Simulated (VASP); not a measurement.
Set up this calculation in VASP 6.6.1, as the native input.

- Task: single point
- Functional: PBEsol
- Potentials or basis: VASP PAW PBE potentials, release 64 (Y_sv)
- Cutoff: 520 eV
- k mesh: 16 × 16 × 16
- Occupations: gaussian, width 0.15 eV
- Spin: no spin polarisation
- Dipole correction: no
- Further INCAR settings: ALGO = Normal; EDIFF = 1e-06; NBANDS = 12

The structure of Y lies in POSCAR:

```
Y
1.0
    0.0000000000      2.4228750000      2.4228750000
    2.4228750000      0.0000000000      2.4228750000
    2.4228750000      2.4228750000      0.0000000000
Y
1
Direct
    0.0000000000      0.0000000000      0.0000000000
```

This isn't the form of Y at room conditions, which is hcp.

This cell differs from its parent crystal: strain -0.025 along x and y, -0.025 along z.

These files were run (other wordings do the same):

INCAR

```
SYSTEM = Y
  PREC = Accurate
  ENCUT = 520
  EDIFF = 1E-6
  ISMEAR = 0
  SIGMA = 0.15
  LREAL = .False.
  LASPH = .True.
  NELM = 100
  ALGO = Normal
  ISIF = 2
  LWAVE = .False.
  LCHARG = .False.
  GGA = PS
  NBANDS = 12
```

KPOINTS

```
Automatic mesh
0
Gamma
  16 16 16
  0 0 0
```

Potentials or basis: VASP PAW PBE potentials, release 64 (Y_sv).

The run is started by

```console
$ cat potpaw_PBE.64/Y_sv/POTCAR > POTCAR
$ mpirun -np 1 vasp_std > vasp.out
```

Results of the run:

| Quantity | Value |
| --- | --- |
| Pressure | 3.7 GPa |
| Band gap on the k mesh | zero (an odd number of electrons rules out a gap without spin polarisation) |

Caveat: the cell differs from its parent crystal (strain -0.025 along x and y, -0.025 along z); the cell stands under pressure; the PAW data sets were made with another functional, which shifts forces and pressure a little.

Wall time 100 s on 1 thread of Intel Xeon 8259CL (shared host), peak memory 0.21 GiB.
